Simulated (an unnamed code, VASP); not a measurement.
**One calculation of As, two programs**

```
As
1.0
     6.18497    0.00000    0.00000
    -3.09249    5.35634    0.00000
     0.00000    0.00000   19.60000
As
6
Cartesian
  2.0617 3.5709 10.8095
  -1.0219 5.3652 10.7907
  5.1614 1.7608 10.7773
  1.0226 1.7743 12.1949
  4.1448 3.5609 12.1656
  1.0281 5.3619 12.2048
```

Alike in both runs: task single point; functional PBE; dispersion D3(BJ); k mesh 6 × 6 × 1; occupations gaussian, width 0.04 eV; no spin polarisation.

|  | VASP | unnamed code |
| --- | --- | --- |
| version | VASP 6.6.1 | unnamed code |
| potentials or method | VASP PAW PBE potentials, release 64 (As_d) | scalar-relativistic, plane waves, PAW |
| plane-wave cutoff (eV) | 400 | 420 |
| valence electrons in the cell | 90 | 90 |

The unnamed code gave:

| Item | Value |
| --- | --- |
| gap on the k mesh at the Fermi level (eV) | 1.54 |
| least direct gap on the mesh (eV) | 1.87 |
| rms of the force components (eV/Å) | 0.037 |

Q: What did VASP give for the same quantities?

A: gap on the k mesh at the Fermi level (eV): 1.54; least direct gap on the mesh (eV): 1.88; rms of the force components (eV/Å): 0.044.

Atom by atom the forces differ by 0.012 eV/Å (rms over components).

Cost of the runs:

- unnamed code: 13 s of wall time on 4 threads of an Intel Xeon 6975P-C (Granite Rapids), started by `dft run input.yaml --threads 4 --pin off --max-ram 10240MiB --backend cpu --events-out ev --progress --plain --runs-dir out`.

Each time is that of a single run on a host shared with other jobs, which can slow it. A time includes anything else that the run computed. The unnamed code was a development build.
